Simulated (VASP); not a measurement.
# W2N (P-3m1) in VASP: a series of runs

The runs below take W2N through single point, with PBEsol.

Program: VASP 6.6.1. These are calculated values, not measurements. Logs are shortened: lines on timing, memory, paths and dates and some standing lists are left out, and cuts for length are marked.

### 1 The cell of the first run

The structure is trigonal, space group P-3m1 (No. 164). The conventional cell has a = 2.578 Å, b = 2.578 Å, c = 17.452 Å, α = 90.00°, β = 90.00°, γ = 120.00°. W (site symmetry 3m) has 3 N at 1.98 Å and 7 W at 2.58 to 2.65 Å within 2.7 Å. Within 2.6 Å of W (site symmetry 3m) lie 1 N at 1.95 Å and 6 W at 2.58 Å. W (site symmetry 3m) has 3 N at 2.07 Å and 7 W at 2.58 to 2.71 Å within 2.8 Å. N (site symmetry -3m) has 6 W at 2.07 Å and 6 N at 2.58 Å within 2.7 Å. N (site symmetry 3m) has 4 W at 1.95 to 1.98 Å and 6 N at 2.58 Å within 2.6 Å.

### 2 Single point, PBEsol (strain -0.080 along x and y, +0.000 along z)

Contents of INCAR:

```
SYSTEM = W2N
PREC = Accurate ; ENCUT = 520
EDIFF = 1E-7 ; ISMEAR = 0
SIGMA = 0.15 ; LREAL = .FALSE.
LASPH = .TRUE. ; NELM = 100
ALGO = Normal ; ISIF = 2
LWAVE = .FALSE. ; LCHARG = .TRUE.
GGA = PS ; LELF = .TRUE.
LVHAR = .TRUE. ; NBANDS = 60
```

Contents of KPOINTS:

```
regular mesh
0
G
  18 18 4
  0 0 0
```

Contents of POSCAR:

```
W2N
1.0
    2.5782671693      0.0000000000      0.0000000000
   -1.2891335846      2.2328448663      0.0000000000
    0.0000000000      0.0000000000     17.4516838000
W N
6 3
Direct
    0.0000000000      0.0000000000      0.0759303595
    0.0000000000      0.0000000000      0.9240696405
    0.3333333333      0.6666666667      0.2625177070
    0.6666666667      0.3333333333      0.7374822930
    0.3333333333      0.6666666667      0.4176067740
    0.6666666667      0.3333333333      0.5823932260
    0.0000000000      0.0000000000      0.5000000000
    0.3333333333      0.6666666667      0.1506839325
    0.6666666667      0.3333333333      0.8493160675
```

Potentials or basis: VASP PAW PBE potentials, release 64 (W_sv, N).

Launch:

```sh
$ cat potpaw_PBE.64/W_sv/POTCAR potpaw_PBE.64/N/POTCAR > POTCAR
$ mpirun -np 1 vasp_std > vasp.out
```

OUTCAR:

```text
SYSTEM = W2N
   PREC = Accurate
   ENCUT = 520
   EDIFF = 1E-7
   ISMEAR = 0
   LREAL = .FALSE.
   LASPH = .TRUE.
   NELM = 100
   ISIF = 2
   GGA = PS

 ion  position               nearest neighbor table
   1  0.000  0.000  0.076-   8 1.98   8 1.98   8 1.98   2 2.65
   2  0.000  0.000  0.924-   9 1.98   9 1.98   9 1.98   1 2.65
   3  0.333  0.667  0.263-   8 1.95   5 2.71
   4  0.667  0.333  0.737-   9 1.95   6 2.71
   5  0.333  0.667  0.418-   7 2.07   7 2.07   7 2.07   3 2.71   6 3.24   6 3.24   6 3.24
   6  0.667  0.333  0.582-   7 2.07   7 2.07   7 2.07   4 2.71   5 3.24   5 3.24   5 3.24
   7  0.000  0.000  0.500-   5 2.07   6 2.07   5 2.07   6 2.07   6 2.07   5 2.07
   8  0.333  0.667  0.151-   3 1.95   1 1.98   1 1.98   1 1.98
   9  0.667  0.333  0.849-   4 1.95   2 1.98   2 1.98   2 1.98

  LATTYP: Found a hexagonal cell.
 ALAT       =     2.5782671693
 C/A-ratio  =     6.7687646989

  Lattice vectors:

 A1 = (   2.5782671693,   0.0000000000,   0.0000000000)
 A2 = (  -1.2891335846,   2.2328448663,   0.0000000000)
 A3 = (   0.0000000000,   0.0000000000,  17.4516838000)

Analysis of symmetry for initial positions (statically):
=====================================================================
 Subroutine PRICEL returns:
 Original cell was already a primitive cell.

 Routine SETGRP: Setting up the symmetry group for a
 hexagonal supercell.

 Subroutine GETGRP returns: Found 12 space group operations
 (whereof 12 operations were pure point group operations)
 out of a pool of 24 trial point group operations.

The static configuration has the point symmetry D_3d.

Analysis of symmetry for dynamics (positions and initial velocities):
=====================================================================
 Subroutine PRICEL returns:
 Original cell was already a primitive cell.

 Routine SETGRP: Setting up the symmetry group for a
 hexagonal supercell.

 Subroutine GETGRP returns: Found 12 space group operations
 (whereof 12 operations were pure point group operations)
 out of a pool of 24 trial point group operations.

The dynamic configuration has the point symmetry D_3d.

 Subroutine INISYM returns: Found 12 space group operations
 (whereof 12 operations are pure point group operations),
 and found     1 'primitive' translations

----------------------------------------------------------------------------------------

                                     Primitive cell

  volume of cell :     100.4671

  direct lattice vectors                    reciprocal lattice vectors
     2.578267169  0.000000000  0.000000000     0.387857400  0.223929574  0.000000000
    -1.289133585  2.232844866  0.000000000     0.000000000  0.447859148  0.000000000
     0.000000000  0.000000000 17.451683800     0.000000000  0.000000000  0.057301061

  length of vectors
     2.578267169  2.578267169 17.451683800     0.447859148  0.447859148  0.057301061

  position of ions in fractional coordinates (direct lattice)
     0.000000000  0.000000000  0.075930359
     0.000000000  0.000000000  0.924069641
     0.333333333  0.666666667  0.262517707
     0.666666667  0.333333333  0.737482293
     0.333333333  0.666666667  0.417606774
     0.666666667  0.333333333  0.582393226
     0.000000000  0.000000000  0.500000000
     0.333333333  0.666666667  0.150683933
     0.666666667  0.333333333  0.849316067

  ion indices of the primitive-cell ions
   primitive index   ion index
                 1           1
                 2           2
                 3           3
                 4           4
                 5           5
                 6           6
                 7           7
                 8           8
                 9           9

----------------------------------------------------------------------------------------

 KPOINTS: regular mesh

Automatic generation of k-mesh.
 Grid dimensions read from file:
 generate k-points for:   18   18    4

 Generating k-lattice:

  Cartesian coordinates                     Fractional coordinates (reciprocal lattice)
     0.021547633  0.012440532  0.000000000     0.055555556  0.000000000  0.000000000
     0.000000000  0.024881064  0.000000000     0.000000000  0.055555556  0.000000000
     0.000000000  0.000000000  0.014325265     0.000000000  0.000000000  0.250000000

  Length of vectors
     0.024881064  0.024881064  0.014325265

  Shift w.r.t. Gamma in fractional coordinates (k-lattice)
     0.000000000  0.000000000  0.000000000

 Subroutine IBZKPT returns following result:
 ===========================================

 Found    138 irreducible k-points:

 Following reciprocal coordinates:
            Coordinates               Weight
  0.000000  0.000000  0.000000      1.000000
  0.055556  0.000000  0.000000      6.000000
  0.111111  0.000000  0.000000      6.000000
  0.166667  0.000000  0.000000      6.000000
  0.222222  0.000000  0.000000      6.000000
  0.277778  0.000000  0.000000      6.000000
[... 16 lines left out ...]
  0.333333  0.111111  0.000000     12.000000
  0.388889  0.111111  0.000000     12.000000
 [... further k-points ...]
   k-points           NKPTS =    138   k-points in BZ     NKDIM =    138   number of bands    NBANDS=     60
   number of dos      NEDOS =    301   number of ions     NIONS =      9
   total plane-waves  NPLWV =  56000
   dimension x,y,z NGX =    20 NGY =   20 NGZ =  140
   dimension x,y,z NGXF=    40 NGYF=   40 NGZF=  280
   ions per type =               6   3
   NGX,Y,Z   is equivalent  to a cutoff of  12.90, 12.90, 13.34 a.u.
   NGXF,Y,Z  is equivalent  to a cutoff of  25.79, 25.79, 26.67 a.u.
 SYSTEM =  W2N
   PREC   = accura    normal or accurate (medium, high low for compatibility)
   ISTART =      0    job   : 0-new  1-cont  2-samecut
   ICHARG =      2    charge: 1-file 2-atom 10-const
   ISPIN  =      1    spin polarized calculation?
   LNONCOLLINEAR =      F non collinear calculations
   LSORBIT =      F    spin-orbit coupling
   LASPH  =      T    aspherical Exc in radial PAW
   ENCUT  =  520.0 eV  38.22 Ry    6.18 a.u.   4.79  4.79 32.45*2*pi/ulx,y,z
   NELM   =    100;   NELMIN=  2; NELMDL= -5     # of ELM steps
   EDIFF  = 0.1E-06   stopping-criterion for ELM
   LREAL  =      F    real-space projection
   EDIFFG = 0.1E-05   stopping-criterion for IOM
   NSW    =      0    number of steps for IOM
   IBRION =     -1    ionic relax: 0-MD 1-quasi-New 2-CG
   NFREE  =      0    steps in history (QN), initial steepest desc. (CG)
   ISIF   =      2    stress and relaxation
   ISYM   =      2    0-nonsym 1-usesym 2-fastsym
   POTIM  = 0.5000    time-step for ionic-motion
   TEBEG  =    0.0;   TEEND  =   0.0 temperature during run
   PSTRESS=    0.0 pullay stress
   NELECT =      99.0000    total number of electrons
   NUPDOWN=      -1.0000    fix difference up-down
   EMIN   =  10.00;   EMAX   =-10.00  energy-range for DOS
   EFERMI =   0.00;   METHOD = LEGACY
   ISMEAR =     0;   SIGMA  =   0.15  broadening in eV -4-tet -1-fermi 0-gaus
   EFERMI_NEDOS =   21; number of points for ismear=-14 and -15
   IALGO  =     38    algorithm
   IMIX   =      4    mixing-type and parameters
     AMIX     =   0.40;   BMIX     =  1.00
     AMIX_MAG =   1.60;   BMIX_MAG =  1.00
  volume/ion in A,a.u.               =      11.16        75.33
  Fermi-wavevector in a.u.,A,eV,Ry     =   1.629091  3.078535 36.109003  2.653937
  Thomas-Fermi vector in A             =   2.721614
   LORBIT       =      0    0 simple, 1 ext, 2 COOP (PROOUT), +10 PAW based schemes
   GGA     = PS    functional components
   LHFCALC =     F    Hartree Fock is set to
   AEXX    =    0.0000 exact exchange contribution
   IVDW    =     0    specifies the selected vdW correction
   LEPSILON=     F    determine dielectric tensor
   LRPA    =     F    only Hartree local field effects (RPA)
 non-spin polarized calculation
 Gauss-broadening in eV      SIGMA  =   0.15
  energy-cutoff  :      520.00
  volume of cell :      100.47
 maximum number of plane-waves:      2736
   NGX =  9   NGY =  9   NGZ = 65

 number of electron      99.0000002 magnetization

 Free energy of the ion-electron system (eV)
  ---------------------------------------------------
  ext. energy  EPLUGINS =         0.00000000
  ---------------------------------------------------
  free energy    TOTEN  =      -100.21873965 eV

  energy without entropy =     -100.15198613  energy(sigma->0) =     -100.18536289

 E-fermi :  12.5254     XC(G=0): -14.2925

 val. band max:       12.5223477023   @ k =   0.1111   0.0556   0.0000
 cond. band min:      12.5267477754   @ k =   0.3889   0.1111   0.5000
 fundamental gap:      0.0044000731
 Fermi energy:        12.5253968439

 k-point     1 :       0.0000    0.0000    0.0000
  band No.  band energies     occupation
      1     -61.6852      2.00000
      2     -61.6721      2.00000
      3     -61.4001      2.00000
      4     -61.3999      2.00000
      5     -61.3781      2.00000
      6     -61.3317      2.00000
[... 52 lines left out ...]
     59      15.0160      0.00000
     60      15.9256      0.00000

 k-point     2 :       0.0556    0.0000    0.0000
  band No.  band energies     occupation
      1     -61.6774      2.00000
      2     -61.6644      2.00000
      3     -61.3926      2.00000
      4     -61.3924      2.00000
      5     -61.3702      2.00000
      6     -61.3238      2.00000
[... 52 lines left out ...]
     59      15.1855      0.00000
     60      15.6814      0.00000

 k-point     3 :       0.1111    0.0000    0.0000
  band No.  band energies     occupation
      1     -61.6548      2.00000
      2     -61.6424      2.00000
      3     -61.3710      2.00000
      4     -61.3709      2.00000
      5     -61.3473      2.00000
      6     -61.3011      2.00000
[... 1312 lines left out ...]
     59      17.0644      0.00000
     60      17.3112      0.00000

 k-point    24 :       0.3889    0.1111    0.0000
  band No.  band energies     occupation
      1     -61.4197      2.00000
      2     -61.4156      2.00000
      3     -61.1482      2.00000
      4     -61.1481      2.00000
      5     -61.1102      2.00000
      6     -61.0662      2.00000
[... 52 lines left out ...]
     59      17.6401      0.00000
     60      17.7497      0.00000

 [... further k-points ...]

------------------------ aborting loop because EDIFF is reached ----------------------------------------

  FORCE on cell =-STRESS in cart. coord.  units (eV):
  Direction    XX          YY          ZZ          XY          YZ          ZX
  --------------------------------------------------------------------------------------
  -------------------------------------------------------------------------------------
  Total       56.3980614     56.3980614     26.5310615      0.0000000      0.0000000     -0.0000000
  in kB      899.3960048    899.3960047    423.0984209      0.0000000      0.0000000     -0.0000000
  external PRESSURE =     740.6301434 kB  Pullay stress =       0.0000000 kB

 VOLUME and BASIS-vectors are now :
 -----------------------------------------------------------------------------
  energy-cutoff  :      520.00
  volume of cell :      100.47
      direct lattice vectors                 reciprocal lattice vectors
     2.578267169  0.000000000  0.000000000     0.387857400  0.223929574  0.000000000
    -1.289133585  2.232844866  0.000000000     0.000000000  0.447859148  0.000000000
     0.000000000  0.000000000 17.451683800     0.000000000  0.000000000  0.057301061

 POSITION                                       TOTAL-FORCE (eV/Angst)
 -----------------------------------------------------------------------------------
      0.00000      0.00000      1.32511         0.000000     -0.000000     -2.180570
      0.00000      0.00000     16.12657         0.000000      0.000000      2.180570
     -0.00000      1.48856      4.58138        -0.000000     -0.000000      0.188725
      1.28913      0.74428     12.87031         0.000000      0.000000     -0.188725
     -0.00000      1.48856      7.28794         0.000000     -0.000000     -1.742557
      1.28913      0.74428     10.16374        -0.000000      0.000000      1.742557
      0.00000      0.00000      8.72584         0.000000      0.000000      0.000000
     -0.00000      1.48856      2.62969        -0.000000     -0.000000      1.918948
      1.28913      0.74428     14.82200         0.000000      0.000000     -1.918948
 -----------------------------------------------------------------------------------
    total drift:                                0.000000     -0.000000      0.000000

  FREE ENERGIE OF THE ION-ELECTRON SYSTEM (eV)
  ---------------------------------------------------
  free  energy   TOTEN  =      -100.2187396506 eV

  energy  without entropy=     -100.1519861316  energy(sigma->0) =     -100.18536289
```

It took 28 min on 1 thread of Intel Xeon 8259CL, shared host; peak memory 0.65 GiB.

What came out:

| Property | Result |
| --- | --- |
| Free energy | -100.2187 eV |
| Pressure | 74.1 GPa |
| Largest force | 2.181 eV/Å |
| Band gap on the k mesh | zero (an odd number of electrons rules out a gap without spin polarisation) |

Forces on the atoms (eV/Å):
```
W    0.000  0.000 -2.181
W    0.000  0.000  2.181
W    0.000  0.000  0.189
W    0.000  0.000 -0.189
W    0.000  0.000 -1.743
W    0.000  0.000  1.743
N    0.000  0.000  0.000
N    0.000  0.000  1.919
N    0.000  0.000 -1.919
```

Stress tensor (GPa, compression positive):
```
89.94  0.00  0.00
 0.00 89.94  0.00
 0.00  0.00 42.31
```

Levels at points of the mesh, in eV from the Fermi level:
```tsv
k point	band 48	band 49	band 50	band 51	band 52	band 53
(0.00, 0.00, 0.00)	-0.56	-0.56	-0.52	-0.52	0.81	0.81
(0.50, 0.00, 0.00)	0.68	0.90	0.99	1.30	1.87	2.96
(0.00, 0.00, 0.50)	-0.56	-0.56	-0.52	-0.52	0.81	0.81
(0.50, 0.00, 0.50)	0.21	0.60	1.23	1.23	2.11	2.69
```

Caveat: the cell differs from its parent crystal (strain -0.080 along x and y, +0.000 along z); the stress differs along the axes, from 42 to 90 GPa; the PAW data sets were made with another functional, which shifts forces and pressure a little; spin-orbit coupling is left out, which moves the levels of the heavy elements.

(Continued in part 2 of 2.)
